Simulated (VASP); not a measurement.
Set up this calculation in VASP 6.6.1, as the native input.

| Quantity | Value |
| --- | --- |
| Task | single point |
| Functional | r2SCAN |
| Potentials or basis | VASP PAW PBE potentials, release 64 (Ga_d, As) |
| Cutoff | 520 eV |
| k mesh | 8 × 8 × 8 |
| Occupations | gaussian, width 0.01 eV |
| Spin | no spin polarisation |
| Dipole correction | no |
| Further INCAR settings | ALGO = Normal; EDIFF = 1e-07; NBANDS = 16 |

The system is GaAs.

```
Ga As
1.0
     0.11523    2.82990    2.82990
     2.82990    0.11523    2.82990
     2.82990    2.82990    0.11523
Ga As
1 1
Direct
  0.00290 0.00290 0.00290
  0.24710 0.24710 0.24710
```

This cell differs from its parent crystal: epitaxial 111 strain -4.2%.

The input as run:

POSCAR

```
GaAs
1.0
    0.1152347639      2.8298969017      2.8298969017
    2.8298969017      0.1152347639      2.8298969017
    2.8298969017      2.8298969017      0.1152347639
Ga As
1 1
Direct
    0.0029025950      0.0029025950      0.0029025950
    0.2470974050      0.2470974050      0.2470974050
```

INCAR.step1

```
ALGO = Normal
EDIFF = 1E-4
ENCUT = 520
GGA = PE
ISMEAR = 0
LASPH = True
LCHARG = False
LREAL = False
LWAVE = True
NBANDS = 16
NELM = 100
PREC = Accurate
SIGMA = 0.01
```

INCAR.step2

```
ALGO = Normal
EDIFF = 1E-7
ENCUT = 520
ISIF = 2
ISMEAR = 0
ISTART = 1
LASPH = True
LCHARG = True
LELF = True
LMIXTAU = True
LREAL = False
LVHAR = True
LWAVE = False
METAGGA = R2SCAN
NBANDS = 16
NELM = 100
PREC = Accurate
SIGMA = 0.01
```

KPOINTS

```
k-points
0
Gamma
  8 8 8
```

Potentials or basis: VASP PAW PBE potentials, release 64 (Ga_d, As).

Run with:

```console
$ cat potpaw_PBE.64/Ga_d/POTCAR potpaw_PBE.64/As/POTCAR > POTCAR
$ cp INCAR.step1 INCAR
$ mpirun -np 1 vasp_std > vasp.out
$ cp INCAR.step2 INCAR
$ mpirun -np 1 vasp_std > vasp.out
```

Results of the run:

```yaml
Pressure: 5.8 GPa
Largest_force: 0.010 eV/Å
Band_gap_on_the_k_mesh: 1.06 eV
```

Caveat: the cell differs from its parent crystal (epitaxial 111 strain -4.2%); the cell stands under pressure; the PAW data sets were made with another functional, which shifts forces and pressure a little.

It took 2.3 min on 1 thread of AMD EPYC 9R45 96-Core Processor (Zen 5), on a shared host, peak memory 0.17 GiB.
